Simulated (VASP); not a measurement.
# Y (P4/mmm) in VASP: further runs

Y is run at these levels: PBE; tasks: single point, relaxation of cell and atoms.

All numbers are computed with VASP 6.6.1; they aren't measurements. Logs are shortened: lines on timing, memory, paths and dates and some standing lists are left out, and cuts for length are marked.

## (1) The cell of the first run

Symmetry: P4/mmm, No. 123, tetragonal system. Conventional cell: a = 3.298 Å, b = 3.298 Å, c = 3.191 Å, α = 90.00°, β = 90.00°, γ = 90.00°. Y (site symmetry 4/mmm) has 6 Y at 3.19 to 3.30 Å within 4.2 Å.

The cell was generated, and may not be a known phase.

## (2) Single point, PBE

INCAR

```
ALGO = Normal
EDIFF = 1E-6
ENCUT = 500
GGA = PE
GGA_COMPAT = False
ISIF = 2
ISMEAR = 0
LASPH = True
LCHARG = True
LELF = True
LREAL = False
LVHAR = True
LWAVE = False
NBANDS = 12
NELM = 120
PREC = Accurate
SIGMA = 0.1
```

KPOINTS

```
k-points
0
Gamma
  6 6 6
```

POSCAR

```
Y
1.0
    3.2977498122      0.0000000000      0.0000000000
    0.0000000000      3.2977498122      0.0000000000
    0.0000000000      0.0000000000      3.1914370290
Y
1
Direct
    0.5000000000      0.5000000000      0.5000000000
```

Potentials or basis: VASP PAW PBE potentials, release 64 (Y_sv).

The run is started by

```sh
$ cat potpaw_PBE.64/Y_sv/POTCAR > POTCAR
$ mpirun -np 1 vasp_std > vasp.out
```

OUTCAR:

```text
EDIFF = 1E-6
   ENCUT = 500
   GGA = PE
   ISIF = 2
   ISMEAR = 0
   LASPH = True
   LREAL = False
   NELM = 120
   PREC = Accurate

 ion  position               nearest neighbor table
   1  0.500  0.500  0.500-

  LATTYP: Found a simple tetragonal cell.
 ALAT       =     3.2977498122
 C/A-ratio  =     0.9677620228

  Lattice vectors:

 A1 = (   3.2977498122,   0.0000000000,   0.0000000000)
 A2 = (   0.0000000000,   3.2977498122,   0.0000000000)
 A3 = (   0.0000000000,   0.0000000000,   3.1914370290)

Analysis of symmetry for initial positions (statically):
=====================================================================
 Subroutine PRICEL returns:
 Original cell was already a primitive cell.

 Routine SETGRP: Setting up the symmetry group for a
 simple tetragonal supercell.

 Subroutine GETGRP returns: Found 16 space group operations
 (whereof 16 operations were pure point group operations)
 out of a pool of 16 trial point group operations.

The static configuration has the point symmetry D_4h.

Analysis of symmetry for dynamics (positions and initial velocities):
=====================================================================
 Subroutine PRICEL returns:
 Original cell was already a primitive cell.

 Routine SETGRP: Setting up the symmetry group for a
 simple tetragonal supercell.

 Subroutine GETGRP returns: Found 16 space group operations
 (whereof 16 operations were pure point group operations)
 out of a pool of 16 trial point group operations.

The dynamic configuration has the point symmetry D_4h.

 Subroutine INISYM returns: Found 16 space group operations
 (whereof 16 operations are pure point group operations),
 and found     1 'primitive' translations

----------------------------------------------------------------------------------------

                                     Primitive cell

  volume of cell :      34.7074

  direct lattice vectors                    reciprocal lattice vectors
     3.297749812  0.000000000  0.000000000     0.303237073  0.000000000  0.000000000
     0.000000000  3.297749812  0.000000000     0.000000000  0.303237073  0.000000000
     0.000000000  0.000000000  3.191437029     0.000000000  0.000000000  0.313338471

  length of vectors
     3.297749812  3.297749812  3.191437029     0.303237073  0.303237073  0.313338471

  position of ions in fractional coordinates (direct lattice)
     0.500000000  0.500000000  0.500000000

  ion indices of the primitive-cell ions
   primitive index   ion index
                 1           1

----------------------------------------------------------------------------------------

 KPOINTS: k-points

Automatic generation of k-mesh.
 Grid dimensions read from file:
 generate k-points for:    6    6    6

 Generating k-lattice:

  Cartesian coordinates                     Fractional coordinates (reciprocal lattice)
     0.050539512  0.000000000  0.000000000     0.166666667  0.000000000  0.000000000
     0.000000000  0.050539512  0.000000000     0.000000000  0.166666667  0.000000000
     0.000000000  0.000000000  0.052223079     0.000000000  0.000000000  0.166666667

  Length of vectors
     0.050539512  0.050539512  0.052223079

  Shift w.r.t. Gamma in fractional coordinates (k-lattice)
     0.000000000  0.000000000  0.000000000

 Subroutine IBZKPT returns following result:
 ===========================================

 Found     40 irreducible k-points:

 Following reciprocal coordinates:
            Coordinates               Weight
  0.000000  0.000000  0.000000      1.000000
  0.166667  0.000000  0.000000      4.000000
  0.333333  0.000000  0.000000      4.000000
  0.500000  0.000000  0.000000      2.000000
  0.166667  0.166667  0.000000      4.000000
  0.333333  0.166667  0.000000      8.000000
[... 16 lines left out ...]
  0.333333  0.000000  0.333333      8.000000
  0.500000  0.000000  0.333333      4.000000
 [... further k-points ...]
   k-points           NKPTS =     40   k-points in BZ     NKDIM =     40   number of bands    NBANDS=     12
   number of dos      NEDOS =    301   number of ions     NIONS =      1
   total plane-waves  NPLWV =  13824
   dimension x,y,z NGX =    24 NGY =   24 NGZ =   24
   dimension x,y,z NGXF=    48 NGYF=   48 NGZF=   48
   ions per type =               1
   NGX,Y,Z   is equivalent  to a cutoff of  12.10, 12.10, 12.50 a.u.
   NGXF,Y,Z  is equivalent  to a cutoff of  24.20, 24.20, 25.00 a.u.
 SYSTEM =  unknown system
   PREC   = accura    normal or accurate (medium, high low for compatibility)
   ISTART =      0    job   : 0-new  1-cont  2-samecut
   ICHARG =      2    charge: 1-file 2-atom 10-const
   ISPIN  =      1    spin polarized calculation?
   LNONCOLLINEAR =      F non collinear calculations
   LSORBIT =      F    spin-orbit coupling
   LASPH  =      T    aspherical Exc in radial PAW
   ENCUT  =  500.0 eV  36.75 Ry    6.06 a.u.   6.01  6.01  5.82*2*pi/ulx,y,z
   NELM   =    120;   NELMIN=  2; NELMDL= -5     # of ELM steps
   EDIFF  = 0.1E-05   stopping-criterion for ELM
   LREAL  =      F    real-space projection
   EDIFFG = 0.1E-04   stopping-criterion for IOM
   NSW    =      0    number of steps for IOM
   IBRION =     -1    ionic relax: 0-MD 1-quasi-New 2-CG
   NFREE  =      0    steps in history (QN), initial steepest desc. (CG)
   ISIF   =      2    stress and relaxation
   ISYM   =      2    0-nonsym 1-usesym 2-fastsym
   POTIM  = 0.5000    time-step for ionic-motion
   TEBEG  =    0.0;   TEEND  =   0.0 temperature during run
   PSTRESS=    0.0 pullay stress
   NELECT =      11.0000    total number of electrons
   NUPDOWN=      -1.0000    fix difference up-down
   EMIN   =  10.00;   EMAX   =-10.00  energy-range for DOS
   EFERMI =   0.00;   METHOD = LEGACY
   ISMEAR =     0;   SIGMA  =   0.10  broadening in eV -4-tet -1-fermi 0-gaus
   EFERMI_NEDOS =   21; number of points for ismear=-14 and -15
   IALGO  =     38    algorithm
   IMIX   =      4    mixing-type and parameters
     AMIX     =   0.40;   BMIX     =  1.00
     AMIX_MAG =   1.60;   BMIX_MAG =  1.00
  volume/ion in A,a.u.               =      34.71       234.22
  Fermi-wavevector in a.u.,A,eV,Ry     =   1.116174  2.109263 16.950736  1.245844
  Thomas-Fermi vector in A             =   2.252785
   LORBIT       =      0    0 simple, 1 ext, 2 COOP (PROOUT), +10 PAW based schemes
   GGA     = PE    functional components
   LHFCALC =     F    Hartree Fock is set to
   AEXX    =    0.0000 exact exchange contribution
   IVDW    =     0    specifies the selected vdW correction
   LEPSILON=     F    determine dielectric tensor
   LRPA    =     F    only Hartree local field effects (RPA)
 non-spin polarized calculation
 Gauss-broadening in eV      SIGMA  =   0.10
  energy-cutoff  :      500.00
  volume of cell :       34.71
 maximum number of plane-waves:       904
   NGX = 13   NGY = 13   NGZ = 11

 number of electron      10.9999999 magnetization

 Free energy of the ion-electron system (eV)
  ---------------------------------------------------
  ext. energy  EPLUGINS =         0.00000000
  ---------------------------------------------------
  free energy    TOTEN  =        -5.66103136 eV

  energy without entropy =       -5.65236357  energy(sigma->0) =       -5.65669746

 E-fermi :   2.7434     XC(G=0):  -9.1627

 val. band max:        2.7017110906   @ k =   0.0000   0.0000   0.3333
 cond. band min:       2.7600201954   @ k =   0.5000   0.0000   0.0000
 fundamental gap:      0.0583091047
 Fermi energy:         2.7434175951

 k-point     1 :       0.0000    0.0000    0.0000
  band No.  band energies     occupation
      1     -40.2834      2.00000
      2     -19.9631      2.00000
      3     -19.9631      2.00000
      4     -19.8424      2.00000
      5      -1.7457      2.00000
      6       2.1084      2.00000
      7       2.1164      2.00000
      8       7.7588      0.00000
      9       8.0165      0.00000
     10       8.0165      0.00000
     11      12.5851      0.00000
     12      12.5851      0.00000

 k-point     2 :       0.1667    0.0000    0.0000
  band No.  band energies     occupation
      1     -40.2686      2.00000
      2     -20.1311      2.00000
      3     -19.9488      2.00000
      4     -19.8288      2.00000
      5      -1.2411      2.00000
      6       2.2558      2.00000
      7       2.5072      1.99916
      8       6.9407      0.00000
      9       7.2676      0.00000
     10       8.0723      0.00000
     11      10.8452      0.00000
     12      13.6960      0.00000

 k-point     3 :       0.3333    0.0000    0.0000
  band No.  band energies     occupation
      1     -40.2387      2.00000
      2     -20.4523      2.00000
      3     -19.9201      2.00000
      4     -19.8013      2.00000
      5      -0.0423      2.00000
      6       2.5775      1.98106
      7       2.9899      0.00049
      8       5.8224      0.00000
      9       6.2029      0.00000
     10       8.1873      0.00000
     11       9.5647      0.00000
     12      13.6223      0.00000
[... 286 lines left out ...]
 k-point    23 :       0.3333    0.0000    0.3333
  band No.  band energies     occupation
      1     -40.1759      2.00000
      2     -20.4217      2.00000
      3     -20.3689      2.00000
      4     -19.8628      2.00000
      5       1.1596      2.00000
      6       2.5183      1.99854
      7       4.8906      0.00000
      8       5.2074      0.00000
      9       6.0507      0.00000
     10       6.3276      0.00000
     11      10.3757      0.00000
     12      12.2174      0.00000

 k-point    24 :       0.5000    0.0000    0.3333
  band No.  band energies     occupation
      1     -40.1613      2.00000
      2     -20.5175      2.00000
      3     -20.3994      2.00000
      4     -19.8491      2.00000
      5       1.2851      2.00000
      6       2.4994      1.99944
      7       5.1050      0.00000
      8       5.8417      0.00000
      9       6.0899      0.00000
     10       6.2462      0.00000
     11       9.7809      0.00000
     12      13.2740      0.00000

 [... further k-points ...]

------------------------ aborting loop because EDIFF is reached ----------------------------------------

  FORCE on cell =-STRESS in cart. coord.  units (eV):
  Direction    XX          YY          ZZ          XY          YZ          ZX
  --------------------------------------------------------------------------------------
  -------------------------------------------------------------------------------------
  Total       -0.0400053     -0.0400053      0.0125273      0.0000000     -0.0000000      0.0000000
  in kB       -1.8467448     -1.8467448      0.5782897      0.0000000     -0.0000000      0.0000000
  external PRESSURE =      -1.0384000 kB  Pullay stress =       0.0000000 kB

 VOLUME and BASIS-vectors are now :
 -----------------------------------------------------------------------------
  energy-cutoff  :      500.00
  volume of cell :       34.71
      direct lattice vectors                 reciprocal lattice vectors
     3.297749812  0.000000000  0.000000000     0.303237073  0.000000000  0.000000000
     0.000000000  3.297749812  0.000000000     0.000000000  0.303237073  0.000000000
     0.000000000  0.000000000  3.191437029     0.000000000  0.000000000  0.313338471

 POSITION                                       TOTAL-FORCE (eV/Angst)
 -----------------------------------------------------------------------------------
      1.64887      1.64887      1.59572         0.000000      0.000000      0.000000
 -----------------------------------------------------------------------------------
    total drift:                                0.000000     -0.000000     -0.000000

  FREE ENERGIE OF THE ION-ELECTRON SYSTEM (eV)
  ---------------------------------------------------
  free  energy   TOTEN  =        -5.6610313573 eV

  energy  without entropy=       -5.6523635650  energy(sigma->0) =       -5.65669746
```

It took 14 s on 1 thread of Intel Xeon 8481C, shared host; peak memory 0.15 GiB.

Results:

```yaml
Free_energy: -5.6610 eV
Pressure: -0.1 GPa
Band_gap_on_the_k_mesh: zero (an odd number of electrons rules out a gap without spin polarisation)
```

Levels at points of the mesh, in eV from the Fermi level:
```
           k point  band 4  band 5  band 6  band 7  band 8  band 9
(0.00, 0.00, 0.00)  -22.59   -4.49   -0.64   -0.63    5.02    5.27
(0.50, 0.00, 0.00)  -22.53   -1.85   -0.10    0.02    2.64    3.04
(0.50, 0.50, 0.00)  -22.48   -1.80   -0.05    3.35    3.35    3.52
(0.00, 0.00, 0.50)  -22.63   -1.64    0.14    0.19    2.51    2.51
(0.50, 0.00, 0.50)  -22.57   -1.86    0.21    3.03    3.27    3.59
(0.50, 0.50, 0.50)  -23.15   -0.67   -0.67   -0.40    5.57    6.68
```

## (3) Relaxation of cell and atoms, PBE

This run uses another cell than the first one, of 33.88 Å³/atom.

INCAR

```
SYSTEM = Y
PREC = Accurate
ENCUT = 500
EDIFF = 1E-7
ISMEAR = 0
SIGMA = 0.1
LREAL = .False.
LASPH = .True.
NELM = 120
ALGO = Normal
ISIF = 3
LWAVE = .False.
LCHARG = .False.
GGA = PE
IBRION = 2
NSW = 90
EDIFFG = -0.04
GGA_COMPAT = .False.
NELMIN = 4
```

KPOINTS

```
regular mesh
0
Gamma
  6 6 6
  0 0 0
```

POSCAR

```
Y
1.0
    3.3096463870      0.0000000000      0.0000000000
    0.0000000000      3.3096463870      0.0000000000
    0.0000000000      0.0000000000      3.0927666066
Y
1
Direct
    0.5000000000      0.5000000000      0.5000000000
```

Potentials or basis: VASP PAW PBE potentials, release 64 (Y_sv).

The run is started by

```sh
$ cat potpaw_PBE.64/Y_sv/POTCAR > POTCAR
$ mpirun -np 1 vasp_std > vasp.out
```

It took 22 s on 1 thread of Intel Xeon 8481C, shared host; peak memory 0.15 GiB.

The run converged. Its results:

| Quantity | Value |
| --- | --- |
| Free energy | -5.6609 eV |
| Relaxed volume | 34.73 Å³/atom |
| Relaxed cell | a = 3.299 Å, b = 3.299 Å, c = 3.190 Å, α = 90.00°, β = 90.00°, γ = 90.00° |
| Space group after relaxing (to 0.1 Å) | P4/mmm (No. 123) |
| Energy gained by relaxing | 10.2 meV/atom |
| Ionic steps | 2 |
| Pressure after relaxing | -0.1 GPa |
| Band gap on the k mesh | zero (an odd number of electrons rules out a gap without spin polarisation) |

Stress tensor (GPa, compression positive):
```
-0.16  0.00  0.00
 0.00 -0.16  0.00
 0.00  0.00  0.10
```

Step by step:
```tsv
step	energy change (eV)	largest force (eV/Å)	pressure (GPa)	volume (Å³)
1	0.0000	0.0000	0.83	33.88
2	-0.0102	0.0000	-0.08	34.73
```

Final structure:
```
Y
1.0
     3.29949    0.00000    0.00000
     0.00000    3.29949    0.00000
     0.00000    0.00000    3.19042
Y
1
Direct
  0.50000 0.50000 0.50000
```

Levels at points of the mesh, in eV from the Fermi level:
```csv
k point,band 4,band 5,band 6,band 7,band 8,band 9
"(0.00, 0.00, 0.00)",-22.59,-4.49,-0.63,-0.63,5.01,5.27
"(0.50, 0.00, 0.00)",-22.53,-1.86,-0.10,0.01,2.64,3.04
"(0.50, 0.50, 0.00)",-22.48,-1.80,-0.05,3.34,3.34,3.52
"(0.00, 0.00, 0.50)",-22.63,-1.63,0.15,0.19,2.50,2.50
"(0.50, 0.00, 0.50)",-22.58,-1.85,0.21,3.02,3.27,3.59
"(0.50, 0.50, 0.50)",-23.15,-0.67,-0.67,-0.39,5.57,6.67
```

(Part 1 of 2 ends here.)

The gap in the log of VASP goes by the Fermi energy; the results here count the filled bands.